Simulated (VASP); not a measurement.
# Te (Fd-3m) in VASP: a series of runs

Te is run at these levels: PBEsol+D4, PBEsol; tasks: single point.

Everything below comes from runs of VASP 6.6.1. Logs are shortened: lines on timing, memory, paths and dates and some standing lists are left out, and cuts for length are marked.

## 1. The cell of the first run

Symmetry: Fd-3m, No. 227, cubic system. Conventional cell: a = 5.886 Å, b = 5.886 Å, c = 5.886 Å, α = 90.00°, β = 90.00°, γ = 90.00°. Te (site symmetry -43m) has 4 Te at 2.55 Å within 3.4 Å.

This isn't the form of Te at room conditions, which is trigonal, of chains.

## 2. Single point, PBEsol+D4

The input, INCAR:

```
SYSTEM = Te
  ALGO = Normal
  EDIFF = 1E-6
  ENCUT = 520
  GGA = PS
  ISIF = 2
  ISMEAR = -1
  IVDW = 13
  LASPH = .True.
  LCHARG = .False.
  LREAL = .False.
  LWAVE = .False.
  NBANDS = 13
  NELM = 80
  PREC = Accurate
  SIGMA = 0.1
```

The input, KPOINTS:

```
k-points
0
Gamma
  10 10 10
  0 0 0
```

The input, POSCAR:

```
Te
1.0
    0.0000000000      2.9428865435      2.9428865435
    2.9428865435      0.0000000000      2.9428865435
    2.9428865435      2.9428865435      0.0000000000
Te
2
Direct
   -0.1250000000     -0.1250000000     -0.1250000000
    0.1250000000      0.1250000000      0.1250000000
```

Potentials or basis: VASP PAW PBE potentials, release 64 (Te).

On the command line:

```sh
$ cat potpaw_PBE.64/Te/POTCAR > POTCAR
$ mpirun -np 1 vasp_std > vasp.out
```

OUTCAR:

```text
SYSTEM = Te
   EDIFF = 1E-6
   ENCUT = 520
   GGA = PS
   ISIF = 2
   ISMEAR = -1
   IVDW = 13
   LASPH = .True.
   LREAL = .False.
   NELM = 80
   PREC = Accurate

 ion  position               nearest neighbor table
   1  0.875  0.875  0.875-   2 2.55   2 2.55   2 2.55   2 2.55
   2  0.125  0.125  0.125-   1 2.55   1 2.55   1 2.55   1 2.55

  LATTYP: Found a face centered cubic cell.
 ALAT       =     5.8857730870

  Lattice vectors:

 A1 = (   0.0000000000,   2.9428865435,   2.9428865435)
 A2 = (   2.9428865435,   0.0000000000,   2.9428865435)
 A3 = (   2.9428865435,   2.9428865435,   0.0000000000)

Analysis of symmetry for initial positions (statically):
=====================================================================
 Subroutine PRICEL returns:
 Original cell was already a primitive cell.

 Routine SETGRP: Setting up the symmetry group for a
 face centered cubic supercell.

 Subroutine GETGRP returns: Found 48 space group operations
 (whereof 12 operations were pure point group operations)
 out of a pool of 48 trial point group operations.

The static configuration has the point symmetry D_3d.
 The point group associated with its full space group is O_h .

Analysis of symmetry for dynamics (positions and initial velocities):
=====================================================================
 Subroutine PRICEL returns:
 Original cell was already a primitive cell.

 Routine SETGRP: Setting up the symmetry group for a
 face centered cubic supercell.

 Subroutine GETGRP returns: Found 48 space group operations
 (whereof 12 operations were pure point group operations)
 out of a pool of 48 trial point group operations.

The dynamic configuration has the point symmetry D_3d.
 The point group associated with its full space group is O_h .

 Subroutine INISYM returns: Found 48 space group operations
 (whereof 12 operations are pure point group operations),
 and found     1 'primitive' translations

----------------------------------------------------------------------------------------

                                     Primitive cell

  volume of cell :      50.9742

  direct lattice vectors                    reciprocal lattice vectors
     0.000000000  2.942886543  2.942886543    -0.169901215  0.169901215  0.169901215
     2.942886543  0.000000000  2.942886543     0.169901215 -0.169901215  0.169901215
     2.942886543  2.942886543  0.000000000     0.169901215  0.169901215 -0.169901215

  length of vectors
     4.161870062  4.161870062  4.161870062     0.294277537  0.294277537  0.294277537

  position of ions in fractional coordinates (direct lattice)
     0.875000000  0.875000000  0.875000000
     0.125000000  0.125000000  0.125000000

  ion indices of the primitive-cell ions
   primitive index   ion index
                 1           1
                 2           2

----------------------------------------------------------------------------------------

 KPOINTS: k-points

Automatic generation of k-mesh.
 Grid dimensions read from file:
 generate k-points for:   10   10   10

 Generating k-lattice:

  Cartesian coordinates                     Fractional coordinates (reciprocal lattice)
    -0.016990122  0.016990122  0.016990122     0.100000000  0.000000000  0.000000000
     0.016990122 -0.016990122  0.016990122     0.000000000  0.100000000  0.000000000
     0.016990122  0.016990122 -0.016990122     0.000000000  0.000000000  0.100000000

  Length of vectors
     0.029427754  0.029427754  0.029427754

  Shift w.r.t. Gamma in fractional coordinates (k-lattice)
     0.000000000  0.000000000  0.000000000

 Subroutine IBZKPT returns following result:
 ===========================================

 Found     47 irreducible k-points:

 Following reciprocal coordinates:
            Coordinates               Weight
  0.000000  0.000000  0.000000      1.000000
  0.100000  0.000000  0.000000      8.000000
  0.200000  0.000000  0.000000      8.000000
  0.300000  0.000000  0.000000      8.000000
  0.400000  0.000000  0.000000      8.000000
  0.500000  0.000000  0.000000      4.000000
[... 16 lines left out ...]
  0.300000  0.300000  0.000000      6.000000
  0.400000  0.300000  0.000000     24.000000
 [... further k-points ...]
   k-points           NKPTS =     47   k-points in BZ     NKDIM =     47   number of bands    NBANDS=     13
   number of dos      NEDOS =    301   number of ions     NIONS =      2
   total plane-waves  NPLWV =  32768
   dimension x,y,z NGX =    32 NGY =   32 NGZ =   32
   dimension x,y,z NGXF=    64 NGYF=   64 NGZF=   64
   ions per type =               2
   NGX,Y,Z   is equivalent  to a cutoff of  12.78, 12.78, 12.78 a.u.
   NGXF,Y,Z  is equivalent  to a cutoff of  25.56, 25.56, 25.56 a.u.
 SYSTEM =  Te
   PREC   = accura    normal or accurate (medium, high low for compatibility)
   ISTART =      0    job   : 0-new  1-cont  2-samecut
   ICHARG =      2    charge: 1-file 2-atom 10-const
   ISPIN  =      1    spin polarized calculation?
   LNONCOLLINEAR =      F non collinear calculations
   LSORBIT =      F    spin-orbit coupling
   LASPH  =      T    aspherical Exc in radial PAW
   ENCUT  =  520.0 eV  38.22 Ry    6.18 a.u.   7.74  7.74  7.74*2*pi/ulx,y,z
   NELM   =     80;   NELMIN=  2; NELMDL= -5     # of ELM steps
   EDIFF  = 0.1E-05   stopping-criterion for ELM
   LREAL  =      F    real-space projection
   EDIFFG = 0.1E-04   stopping-criterion for IOM
   NSW    =      0    number of steps for IOM
   IBRION =     -1    ionic relax: 0-MD 1-quasi-New 2-CG
   NFREE  =      0    steps in history (QN), initial steepest desc. (CG)
   ISIF   =      2    stress and relaxation
   ISYM   =      2    0-nonsym 1-usesym 2-fastsym
   POTIM  = 0.5000    time-step for ionic-motion
   TEBEG  =    0.0;   TEEND  =   0.0 temperature during run
   PSTRESS=    0.0 pullay stress
   NELECT =      12.0000    total number of electrons
   NUPDOWN=      -1.0000    fix difference up-down
   EMIN   =  10.00;   EMAX   =-10.00  energy-range for DOS
   EFERMI =   0.00;   METHOD = LEGACY
   ISMEAR =    -1;   SIGMA  =   0.10  broadening in eV -4-tet -1-fermi 0-gaus
   EFERMI_NEDOS =   21; number of points for ismear=-14 and -15
   IALGO  =     38    algorithm
   IMIX   =      4    mixing-type and parameters
     AMIX     =   0.40;   BMIX     =  1.00
     AMIX_MAG =   1.60;   BMIX_MAG =  1.00
  volume/ion in A,a.u.               =      25.49       172.00
  Fermi-wavevector in a.u.,A,eV,Ry     =   1.010846  1.910222 13.902568  1.021810
  Thomas-Fermi vector in A             =   2.143860
   LORBIT       =      0    0 simple, 1 ext, 2 COOP (PROOUT), +10 PAW based schemes
   GGA     = PS    functional components
   LHFCALC =     F    Hartree Fock is set to
   AEXX    =    0.0000 exact exchange contribution
   IVDW    =    13    specifies the selected vdW correction
   LEPSILON=     F    determine dielectric tensor
   LRPA    =     F    only Hartree local field effects (RPA)
 non-spin polarized calculation
  energy-cutoff  :      520.00
  volume of cell :       50.97
 maximum number of plane-waves:      1390
   NGX = 15   NGY = 15   NGZ = 15

 number of electron      12.0000000 magnetization

 Free energy of the ion-electron system (eV)
  ---------------------------------------------------
  ext. energy  EPLUGINS =         0.00000000
  ---------------------------------------------------
  free energy    TOTEN  =        -2.26260041 eV

  energy without entropy =       -2.21295053  energy(sigma->0) =       -2.23777547

 E-fermi :  10.1476     XC(G=0): -10.3214

 val. band max:       10.1317858317   @ k =   0.2000   0.1000   0.0000
 cond. band min:      10.1528304352   @ k =  -0.2000   0.2000   0.0000
 fundamental gap:      0.0210446035
 Fermi energy:        10.1476152448

 k-point     1 :       0.0000    0.0000    0.0000
  band No.  band energies     occupation
      1      -7.3583      2.00000
      2       4.2315      2.00000
      3       5.3855      2.00000
      4       5.3855      2.00000
      5       5.3855      2.00000
      6       8.5639      2.00000
      7       8.5639      2.00000
      8       8.5639      2.00000
      9      13.1448      0.00000
     10      15.7399      0.00000
     11      15.7399      0.00000
     12      17.1118      0.00000
     13      17.1118      0.00000

 k-point     2 :       0.1000    0.0000    0.0000
  band No.  band energies     occupation
      1      -7.2472      2.00000
      2       2.9909      2.00000
      3       5.2063      2.00000
      4       5.2063      2.00000
      5       6.0864      2.00000
      6       8.8161      2.00000
      7       8.8161      2.00000
      8       8.9585      1.99999
      9      13.6316      0.00000
     10      15.2265      0.00000
     11      15.2265      0.00000
     12      16.7612      0.00000
     13      17.9997      0.00000

 k-point     3 :       0.2000    0.0000    0.0000
  band No.  band energies     occupation
      1      -6.9227      2.00000
      2       1.2748      2.00000
      3       4.8306      2.00000
      4       4.8306      2.00000
      5       6.2621      2.00000
      6       9.3441      1.99935
      7       9.3441      1.99935
      8      10.2595      0.49250
      9      14.5237      0.00000
     10      14.8024      0.00000
     11      14.8024      0.00000
     12      16.5947      0.00000
     13      19.6045      0.00000
[... 305 lines left out ...]
 k-point    23 :       0.3000    0.3000    0.0000
  band No.  band energies     occupation
      1      -6.0379      2.00000
      2      -0.7306      2.00000
      3       3.3889      2.00000
      4       3.3889      2.00000
      5       7.3078      2.00000
      6       8.3460      2.00000
      7      12.2436      0.00000
      8      12.2436      0.00000
      9      13.7889      0.00000
     10      16.9003      0.00000
     11      17.1957      0.00000
     12      19.7552      0.00000
     13      19.7552      0.00000

 k-point    24 :       0.4000    0.3000    0.0000
  band No.  band energies     occupation
      1      -5.5236      2.00000
      2      -1.6422      2.00000
      3       2.9262      2.00000
      4       3.1807      2.00000
      5       7.4896      2.00000
      6       8.3864      2.00000
      7      12.4095      0.00000
      8      12.7986      0.00000
      9      15.2212      0.00000
     10      17.4332      0.00000
     11      17.4964      0.00000
     12      19.4693      0.00000
     13      19.6263      0.00000

 [... further k-points ...]

------------------------ aborting loop because EDIFF is reached ----------------------------------------

  DFT-D4 for vdW energy calculation

  Edisp (eV):   -0.72169

  FORCE on cell =-STRESS in cart. coord.  units (eV):
  Direction    XX          YY          ZZ          XY          YZ          ZX
  --------------------------------------------------------------------------------------
  -------------------------------------------------------------------------------------
  Total      16.37557    16.37557    16.37557    -0.00000    -0.00000    -0.00000
  in kB     514.70278   514.70278   514.70278    -0.00000    -0.00000    -0.00000
  external pressure =      514.70 kB  Pullay stress =        0.00 kB

 VOLUME and BASIS-vectors are now :
 -----------------------------------------------------------------------------
  energy-cutoff  :      520.00
  volume of cell :       50.97
      direct lattice vectors                 reciprocal lattice vectors
     0.000000000  2.942886543  2.942886543    -0.169901215  0.169901215  0.169901215
     2.942886543  0.000000000  2.942886543     0.169901215 -0.169901215  0.169901215
     2.942886543  2.942886543  0.000000000     0.169901215  0.169901215 -0.169901215

 POSITION                                       TOTAL-FORCE (eV/Angst)
 -----------------------------------------------------------------------------------
      5.15005      5.15005      5.15005        -0.000000     -0.000000     -0.000000
      0.73572      0.73572      0.73572         0.000000      0.000000      0.000000
 -----------------------------------------------------------------------------------
    total drift:                                0.000000      0.000000     -0.000000

  FREE ENERGIE OF THE ION-ELECTRON SYSTEM (eV)
  ---------------------------------------------------
  free  energy   TOTEN  =        -2.9842896158 eV

  energy  without entropy=       -2.9346397315  energy(sigma->0) =       -2.95946467
```

Wall time 16 s (1 thread of Intel Xeon Platinum 8488C (Sapphire Rapids), shared host); peak memory 0.18 GiB.

What came out:

```
Free energy                : -2.9843 eV
Pressure                   : 51.5 GPa
Band gap on the k mesh     : zero (bands 6 and 7 overlap by 2.94 eV)
Dispersion energy per atom : -0.361 eV
```

Levels at points of the mesh, in eV from the Fermi level:
| k point | band 4 | band 5 | band 6 | band 7 | band 8 | band 9 |
| --- | --- | --- | --- | --- | --- | --- |
| (0.00, 0.00, 0.00) | -4.76 | -4.76 | -1.58 | -1.58 | -1.58 | 3.00 |
| (0.50, 0.00, 0.00) | -6.00 | -4.32 | -0.14 | -0.14 | 3.66 | 6.29 |
| (0.50, 0.50, 0.00) | -7.37 | -2.76 | -2.76 | 4.62 | 4.62 | 6.97 |

Caveat: the cell stands under pressure; the PAW data sets were made with another functional, which shifts forces and pressure a little; spin-orbit coupling is left out, which moves the levels of the heavy elements.

[end of part 1 of 2]

The gap in the log of VASP goes by the Fermi energy; the results here count the filled bands.